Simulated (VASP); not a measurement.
# PbS in VASP: a series of runs

Aim: see how the results for PbS move with the level of theory and the settings. Levels: PBE, r2SCAN. Tasks: electric field gradients.

All numbers are computed with VASP 6.6.1; they aren't measurements. Logs are shortened: lines on timing, memory, paths and dates and some standing lists are left out, and cuts for length are marked.

## Step 1: The cell of the first run

The cell holds a slab with vacuum, 4 atoms: a = 4.089 Å, b = 4.089 Å, c = 11.758 Å, α = 93.71°, β = 93.71°, γ = 89.21°.

## Step 2: Electric field gradients, PBE (equal xx and yy strain of -1 %)

INCAR reads:

```
  PREC = Accurate
  ENCUT = 520
  EDIFF = 1E-8
  ISMEAR = -1
  SIGMA = 0.01
  LREAL = F
  LASPH = T
  NELM = 100
  ALGO = Normal
  ISIF = 2
  LWAVE = F
  LCHARG = F
  GGA = PE
  LEFG = T
  NBANDS = 28
```

KPOINTS reads:

```
Automatic mesh
0
Gamma
  7 7 3
```

POSCAR reads:

```
PbS
1.0
    2.9110950000     -2.8710000000      0.0000000000
    2.9110950000      2.8710000000      0.0000000000
   -1.0692495000      0.0000000000     11.7092900000
Pb S
2 2
Direct
    0.7756000000      0.7756000000      0.6363800000
    0.2244000000      0.2244000000      0.3636200000
    0.2684000000      0.2684000000      0.5986000000
    0.7316000000      0.7316000000      0.4014000000
```

Potentials or basis: VASP PAW PBE potentials, release 64 (Pb_d, S).

Launch:

```
$ cat potpaw_PBE.64/Pb_d/POTCAR potpaw_PBE.64/S/POTCAR > POTCAR
$ mpirun -np 1 vasp_std > vasp.out
```

OUTCAR:

```text
PREC = Accurate
   ENCUT = 520
   EDIFF = 1E-8
   ISMEAR = -1
   LREAL = F
   LASPH = T
   NELM = 100
   ISIF = 2
   GGA = PE

 ion  position               nearest neighbor table
   1  0.776  0.776  0.636-   4 2.75   3 2.90   3 2.90   3 2.94   3 2.95
   2  0.224  0.224  0.364-   3 2.75   4 2.90   4 2.90   4 2.94   4 2.95
   3  0.268  0.268  0.599-   2 2.75   1 2.90   1 2.90   1 2.94   1 2.95
   4  0.732  0.732  0.401-   1 2.75   2 2.90   2 2.90   2 2.94   2 2.95

  LATTYP: Found a base centered monoclinic cell.
 ALAT       =     5.8221900000
 B/A-ratio  =     0.9862268322
 C/A-ratio  =     2.0195164747
 COS(beta)  =    -0.0909379755

  Lattice vectors:

 A1 = (   2.9110950000,  -2.8710000000,   0.0000000000)
 A2 = (   2.9110950000,   2.8710000000,   0.0000000000)
 A3 = (  -1.0692495000,   0.0000000000,  11.7092900000)

Analysis of symmetry for initial positions (statically):
=====================================================================
 Subroutine PRICEL returns:
 Original cell was already a primitive cell.

 Routine SETGRP: Setting up the symmetry group for a
 base centered monoclinic supercell.

 Subroutine GETGRP returns: Found  4 space group operations
 (whereof  4 operations were pure point group operations)
 out of a pool of  4 trial point group operations.

The static configuration has the point symmetry C_2h.

Analysis of symmetry for dynamics (positions and initial velocities):
=====================================================================
 Subroutine PRICEL returns:
 Original cell was already a primitive cell.

 Routine SETGRP: Setting up the symmetry group for a
 base centered monoclinic supercell.

 Subroutine GETGRP returns: Found  4 space group operations
 (whereof  4 operations were pure point group operations)
 out of a pool of  4 trial point group operations.

The dynamic configuration has the point symmetry C_2h.

 Subroutine INISYM returns: Found  4 space group operations
 (whereof  4 operations are pure point group operations),
 and found     1 'primitive' translations

[... 132 lines left out ...]
 maximum number of plane-waves:      5295
   NGX = 15   NGY = 15   NGZ = 43

 number of electron      40.0000001 magnetization

 Free energy of the ion-electron system (eV)
  ---------------------------------------------------
  ext. energy  EPLUGINS =         0.00000000
  ---------------------------------------------------
  free energy    TOTEN  =       -17.14816442 eV

  energy without entropy =      -17.14816442  energy(sigma->0) =      -17.14816442

 E-fermi :   1.1272     XC(G=0):  -5.9690

 val. band max:        0.8589329985   @ k =   0.0000   0.0000   0.0000
 cond. band min:       2.0381241324   @ k =   0.0000   0.0000   0.3333
 fundamental gap:      1.1791911339
 Fermi energy:         1.1272494002

 k-point     1 :       0.0000    0.0000    0.0000
  band No.  band energies     occupation
      1     -15.5004      2.00000
      2     -15.4089      2.00000
      3     -15.4069      2.00000
      4     -15.3998      2.00000
      5     -15.3666      2.00000
      6     -15.3621      2.00000
[... 733 lines left out ...]
     27       6.1303      0.00000
     28       7.3930      0.00000

 [... further k-points ...]
[... 5 lines left out ...]
  --------------------------------------------------------------------------------------
  -------------------------------------------------------------------------------------
  Total        1.6259087      2.8530429     -1.2015214      0.0000000      0.0000000     -0.0123136
  in kB       13.3093430     23.3544023     -9.8353985      0.0000000      0.0000000     -0.1007966
  external PRESSURE =       8.9427823 kB  Pullay stress =       0.0000000 kB

 VOLUME and BASIS-vectors are now :
 -----------------------------------------------------------------------------
  energy-cutoff  :      520.00
  volume of cell :      195.73
      direct lattice vectors                 reciprocal lattice vectors
     2.911095000 -2.871000000  0.000000000     0.171756676 -0.174155347  0.015684191
     2.911095000  2.871000000  0.000000000     0.171756676  0.174155347  0.015684191
    -1.069249500  0.000000000 11.709290000     0.000000000  0.000000000  0.085402275

 POSITION                                       TOTAL-FORCE (eV/Angst)
 -----------------------------------------------------------------------------------
      3.83524      0.00000      7.45156        -0.001565      0.000000     -0.302176
      0.91770      0.00000      4.25773         0.001565      0.000000      0.302176
      0.92262      0.00000      7.00918        -0.003106      0.000000     -0.081993
      3.83032      0.00000      4.70011         0.003106      0.000000      0.081993
 -----------------------------------------------------------------------------------
    total drift:                               -0.000000     -0.000000      0.000000

  FREE ENERGIE OF THE ION-ELECTRON SYSTEM (eV)
  ---------------------------------------------------
  free  energy   TOTEN  =       -17.1481644178 eV

  energy  without entropy=      -17.1481644178  energy(sigma->0) =      -17.14816442

 Electric field gradients (V/A^2)
---------------------------------------------------------------------
 ion       V_xx      V_yy      V_zz      V_xy      V_xz      V_yz
---------------------------------------------------------------------
   1      81.739    23.189  -104.928     0.000     0.515    -0.000
   2      81.739    23.189  -104.928     0.000     0.515    -0.000
   3       1.276    -0.739    -0.537     0.000     0.225    -0.000
   4       1.276    -0.739    -0.537    -0.000     0.225    -0.000
---------------------------------------------------------------------

 Electric field gradients after diagonalization (V/A^2)
 (convention: |V_zz| > |V_xx| > |V_yy|)
----------------------------------------------------------------------
 ion       V_xx      V_yy      V_zz     asymmetry (V_yy - V_xx)/ V_zz
----------------------------------------------------------------------
   1      81.740    23.189  -104.929       0.558
   2      81.740    23.189  -104.929       0.558
   3      -0.739    -0.565     1.303       0.133
   4      -0.739    -0.565     1.303       0.133
----------------------------------------------------------------------

           NMR quadrupolar parameters

 Cq : quadrupolar parameter    Cq=e*Q*V_zz/h
 eta: asymmetry parameters     (V_yy - V_xx)/ V_zz
 Q  : nuclear electric quadrupole moment in mb (millibarn)
----------------------------------------------------------------------
 ion       Cq(MHz)       eta       Q (mb)
----------------------------------------------------------------------
   1      -0.254       0.558       1.000
   2      -0.254       0.558       1.000
   3       0.003       0.133       1.000
   4       0.003       0.133       1.000
----------------------------------------------------------------------
```

OSZICAR:

```text
N       E                     dE             d eps       ncg     rms          rms(c)
DAV:   1     0.407654013933E+03    0.40765E+03   -0.17747E+04  2472   0.130E+03
DAV:   2     0.339179519948E+02   -0.37374E+03   -0.36328E+03  2596   0.351E+02
DAV:   3    -0.160260194644E+02   -0.49944E+02   -0.48903E+02  3280   0.151E+02
DAV:   4    -0.184278161129E+02   -0.24018E+01   -0.23913E+01  2884   0.392E+01
[... 13 lines left out ...]
DAV:  18    -0.171481644384E+02   -0.45781E-06   -0.46502E-07  2324   0.320E-03    0.183E-03
DAV:  19    -0.171481644492E+02   -0.10825E-07   -0.25733E-08  2836   0.108E-03    0.732E-04
DAV:  20    -0.171481644355E+02    0.13705E-07   -0.43455E-09  2096   0.383E-04    0.341E-04
DAV:  21    -0.171481644180E+02    0.17576E-07   -0.21639E-09  2136   0.366E-04    0.141E-04
DAV:  22    -0.171481644178E+02    0.15962E-09   -0.35872E-10  1696   0.159E-04
   1 F= -.17148164E+02 E0= -.17148164E+02  d E =-.619988E-13
```

stdout:

```text
POSCAR found type information on POSCAR PbS
 POSCAR found :  2 types and       4 ions
 scaLAPACK will be used
 LDA part: xc-table for (Slater+PW92), standard interpolation
 POSCAR, INCAR and KPOINTS ok, starting setup
 FFT: planning ... GRIDC
 FFT: planning ... GRID_SOFT
 FFT: planning ... GRID
 WAVECAR not read
 entering main loop
ion   1

ion   2

ion   3

ion   4
```

It used 550 s of CPU time on 1 thread of AMD EPYC 7R13 Processor (Zen 3) (shared host).

What came out:

* Free energy: -17.1482 eV
* Largest force: 0.302 eV/Å
* Band gap on the k mesh: 1.18 eV, direct

Forces in eV/Å, atoms in the order of the input:
```
Pb  -0.002  0.000 -0.302
Pb   0.002  0.000  0.302
S   -0.003  0.000 -0.082
S    0.003  0.000  0.082
```

Levels at points of the mesh, in eV from the valence-band top:
```
           k point  band 17  band 18  band 19  band 20  band 21  band 22  band 23  band 24
(0.00, 0.00, 0.00)    -2.50    -1.53    -1.41     0.00     1.28     2.94     4.95     5.34
```

Electric field gradients, principal values (V/Å²):
```tsv
atom	least	middle	greatest (by size)
1 Pb	23.189	81.740	-104.929
2 Pb	23.189	81.740	-104.929
3 S	-0.565	-0.739	1.303
4 S	-0.565	-0.739	1.303
```

Caveat: the cell differs from its parent crystal (equal xx and yy strain of -1 %); without QUAD_EFG the Cq values of the log hold for a quadrupole moment of 1 mb, not for the nuclei; spin-orbit coupling is left out, which moves the levels of the heavy elements.

## Step 3: Electric field gradients, PBE (equal xx and yy strain of +2 %)

INCAR reads:

```
ALGO     = Normal         # electronic algorithm
EDIFF    = 1E-8           # SCF threshold, eV
ENCUT    = 520            # plane-wave cutoff, eV
GGA      = PE             # functional
ISIF     = 2              # what is computed and relaxed
ISMEAR   = -1             # smearing method
LASPH    = T              # aspherical terms in the spheres
LCHARG   = F              # write CHGCAR
LEFG     = T            
LREAL    = F              # projectors in reciprocal space
LWAVE    = F              # write WAVECAR
NBANDS   = 28             # bands
NELM     = 60             # most SCF steps
PREC     = Accurate       # precision mode
SIGMA    = 0.01           # smearing width, eV
```

KPOINTS reads:

```
k-points
0
Gamma
  7 7 3
```

POSCAR reads:

```
PbS
1.0
    2.9993100000     -2.9580000000      0.0000000000
    2.9993100000      2.9580000000      0.0000000000
   -1.1016510000      0.0000000000     11.7092900000
Pb S
2 2
Direct
    0.7756000000      0.7756000000      0.6363800000
    0.2244000000      0.2244000000      0.3636200000
    0.2684000000      0.2684000000      0.5986000000
    0.7316000000      0.7316000000      0.4014000000
```

Potentials or basis: VASP PAW PBE potentials, release 64 (Pb_d, S).

Launch:

```
$ cat potpaw_PBE.64/Pb_d/POTCAR potpaw_PBE.64/S/POTCAR > POTCAR
$ mpirun -np 1 vasp_std > vasp.out
```

OUTCAR:

```text
EDIFF = 1E-8
   ENCUT = 520
   GGA = PE
   ISIF = 2
   ISMEAR = -1
   LASPH = T
   LREAL = F
   NELM = 60
   PREC = Accurate

 ion  position               nearest neighbor table
   1  0.776  0.776  0.636-   4 2.75   3 2.99   3 2.99   3 3.03   3 3.03
   2  0.224  0.224  0.364-   3 2.75   4 2.99   4 2.99   4 3.03   4 3.03
   3  0.268  0.268  0.599-   2 2.75   1 2.99   1 2.99   1 3.03   1 3.03
   4  0.732  0.732  0.401-   1 2.75   2 2.99   2 2.99   2 3.03   2 3.03

  LATTYP: Found a base centered monoclinic cell.
 ALAT       =     5.9986200000
 B/A-ratio  =     0.9862268322
 C/A-ratio  =     1.9606175111
 COS(beta)  =    -0.0936698457

  Lattice vectors:

 A1 = (   2.9993100000,  -2.9580000000,   0.0000000000)
[... 970 lines left out ...]
---------------------------------------------------------------------
   1     122.273    68.204  -190.477    -0.000     0.216     0.000
   2     122.273    68.204  -190.477     0.000     0.216     0.000
   3      -1.481    -2.887     4.368    -0.000     0.242    -0.000
   4      -1.481    -2.887     4.368     0.000     0.242    -0.000
---------------------------------------------------------------------

 Electric field gradients after diagonalization (V/A^2)
 (convention: |V_zz| > |V_xx| > |V_yy|)
----------------------------------------------------------------------
 ion       V_xx      V_yy      V_zz     asymmetry (V_yy - V_xx)/ V_zz
----------------------------------------------------------------------
   1     122.273    68.204  -190.477       0.284
   2     122.273    68.204  -190.477       0.284
   3      -2.887    -1.491     4.378       0.319
   4      -2.887    -1.491     4.378       0.319
----------------------------------------------------------------------

           NMR quadrupolar parameters

 Cq : quadrupolar parameter    Cq=e*Q*V_zz/h
 eta: asymmetry parameters     (V_yy - V_xx)/ V_zz
 Q  : nuclear electric quadrupole moment in mb (millibarn)
----------------------------------------------------------------------
 ion       Cq(MHz)       eta       Q (mb)
----------------------------------------------------------------------
   1      -0.461       0.284       1.000
   2      -0.461       0.284       1.000
   3       0.011       0.319       1.000
   4       0.011       0.319       1.000
----------------------------------------------------------------------
```

It took 20 min on 1 thread of AMD EPYC 7R13 (Zen 3), shared host; peak memory 0.37 GiB.

What came out:

```
Free energy            : -17.1942 eV
Largest force          : 0.603 eV/Å
Band gap on the k mesh : 1.45 eV, indirect (the least direct gap lies 0.5 meV higher)
```

Forces in eV/Å, atoms in the order of the input:
```
Pb  -0.001  0.000 -0.603
Pb   0.001  0.000  0.603
S   -0.005  0.000 -0.045
S    0.005  0.000  0.045
```

Electric field gradients, principal values (V/Å²):
| atom | least | middle | greatest (by size) |
| --- | --- | --- | --- |
| 1 Pb | 68.204 | 122.273 | -190.477 |
| 2 Pb | 68.204 | 122.273 | -190.477 |
| 3 S | -1.491 | -2.887 | 4.378 |
| 4 S | -1.491 | -2.887 | 4.378 |

Caveat: the cell differs from its parent crystal (equal xx and yy strain of +2 %); without QUAD_EFG the Cq values of the log hold for a quadrupole moment of 1 mb, not for the nuclei; spin-orbit coupling is left out, which moves the levels of the heavy elements.

## Step 4: Electric field gradients, PBE (zz strain of +2 %)

INCAR reads:

```
ALGO = Normal
EDIFF = 1E-8
ENCUT = 520
GGA = PE
ISIF = 2
ISMEAR = -1
LASPH = T
LCHARG = F
LEFG = T
LREAL = F
LWAVE = F
NBANDS = 28
NELM = 60
PREC = Accurate
SIGMA = 0.01
```

KPOINTS is that of step 3.

POSCAR reads:

```
PbS
1.0
    2.9405000000     -2.9000000000      0.0000000000
    2.9405000000      2.9000000000      0.0000000000
   -1.0800500000      0.0000000000     11.9434758000
Pb S
2 2
Direct
    0.7756000000      0.7756000000      0.6363800000
    0.2244000000      0.2244000000      0.3636200000
    0.2684000000      0.2684000000      0.5986000000
    0.7316000000      0.7316000000      0.4014000000
```

Potentials or basis: VASP PAW PBE potentials, release 64 (Pb_d, S).

Launch:

```
$ cat potpaw_PBE.64/Pb_d/POTCAR potpaw_PBE.64/S/POTCAR > POTCAR
$ mpirun -np 1 vasp_std > vasp.out
```

OUTCAR:

```text
EDIFF = 1E-8
   ENCUT = 520
   GGA = PE
   ISIF = 2
   ISMEAR = -1
   LASPH = T
   LREAL = F
   NELM = 60
   PREC = Accurate

 ion  position               nearest neighbor table
   1  0.776  0.776  0.636-   4 2.81   3 2.93   3 2.93   3 2.97   3 2.98
   2  0.224  0.224  0.364-   3 2.81   4 2.93   4 2.93   4 2.97   4 2.98
   3  0.268  0.268  0.599-   2 2.81   1 2.93   1 2.93   1 2.97   1 2.98
   4  0.732  0.732  0.401-   1 2.81   2 2.93   2 2.93   2 2.97   2 2.98

  LATTYP: Found a base centered monoclinic cell.
 ALAT       =     5.8810000000
 B/A-ratio  =     0.9862268322
 C/A-ratio  =     2.0391448557
 COS(beta)  =    -0.0900626256

  Lattice vectors:

 A1 = (   2.9405000000,  -2.9000000000,   0.0000000000)
[... 970 lines left out ...]
---------------------------------------------------------------------
   1      63.525     6.698   -70.224    -0.000     0.534     0.000
   2      63.525     6.698   -70.224    -0.000     0.534     0.000
   3       1.436    -0.241    -1.195    -0.000     0.215     0.000
   4       1.436    -0.241    -1.195    -0.000     0.215     0.000
---------------------------------------------------------------------

 Electric field gradients after diagonalization (V/A^2)
 (convention: |V_zz| > |V_xx| > |V_yy|)
----------------------------------------------------------------------
 ion       V_xx      V_yy      V_zz     asymmetry (V_yy - V_xx)/ V_zz
----------------------------------------------------------------------
   1      63.528     6.698   -70.226       0.809
   2      63.528     6.698   -70.226       0.809
   3      -1.212    -0.241     1.454       0.668
   4      -1.212    -0.241     1.454       0.668
----------------------------------------------------------------------

           NMR quadrupolar parameters

 Cq : quadrupolar parameter    Cq=e*Q*V_zz/h
 eta: asymmetry parameters     (V_yy - V_xx)/ V_zz
 Q  : nuclear electric quadrupole moment in mb (millibarn)
----------------------------------------------------------------------
 ion       Cq(MHz)       eta       Q (mb)
----------------------------------------------------------------------
   1      -0.170       0.809       1.000
   2      -0.170       0.809       1.000
   3       0.004       0.668       1.000
   4       0.004       0.668       1.000
----------------------------------------------------------------------
```

OSZICAR:

```text
N       E                     dE             d eps       ncg     rms          rms(c)
DAV:   1     0.402457107677E+03    0.40246E+03   -0.17655E+04  2504   0.129E+03
DAV:   2     0.320756540411E+02   -0.37038E+03   -0.35939E+03  2632   0.347E+02
DAV:   3    -0.161378397135E+02   -0.48213E+02   -0.47038E+02  3228   0.147E+02
[... 11 lines left out ...]
DAV:  15    -0.171449706969E+02   -0.15958E-03   -0.47362E-05  2700   0.371E-02    0.108E-02
DAV:  16    -0.171449761946E+02   -0.54978E-05   -0.78724E-06  3124   0.163E-02    0.712E-03
DAV:  17    -0.171449767010E+02   -0.50639E-06   -0.60741E-07  3024   0.411E-03    0.160E-03
DAV:  18    -0.171449776523E+02   -0.95132E-06   -0.61273E-07  2332   0.346E-03    0.206E-03
DAV:  19    -0.171449776829E+02   -0.30570E-07   -0.27848E-08  2752   0.108E-03    0.814E-04
DAV:  20    -0.171449776780E+02    0.49258E-08   -0.59611E-09  2044   0.419E-04
   1 F= -.17144978E+02 E0= -.17144978E+02  d E =-.140741E-13
```

Run time: 11 min. Hardware: 1 thread of Oxide Virtual Turin-like, shared host; peak memory 0.37 GiB.

Results:

| Item | Value |
| --- | --- |
| Free energy | -17.1450 eV |
| Largest force | 0.591 eV/Å |
| Band gap on the k mesh | 1.19 eV, direct |

Forces on the atoms (eV/Å):
```
Pb  -0.001  0.000 -0.591
Pb   0.001  0.000  0.591
S   -0.004  0.000 -0.190
S    0.004  0.000  0.190
```

Electric field gradients, principal values (V/Å²):
```csv
atom,least,middle,greatest (by size)
1 Pb,6.698,63.528,-70.226
2 Pb,6.698,63.528,-70.226
3 S,-0.241,-1.212,1.454
4 S,-0.241,-1.212,1.454
```

Caveat: the cell differs from its parent crystal (zz strain of +2 %); without QUAD_EFG the Cq values of the log hold for a quadrupole moment of 1 mb, not for the nuclei; spin-orbit coupling is left out, which moves the levels of the heavy elements.

(Continued in part 2 of 2.)
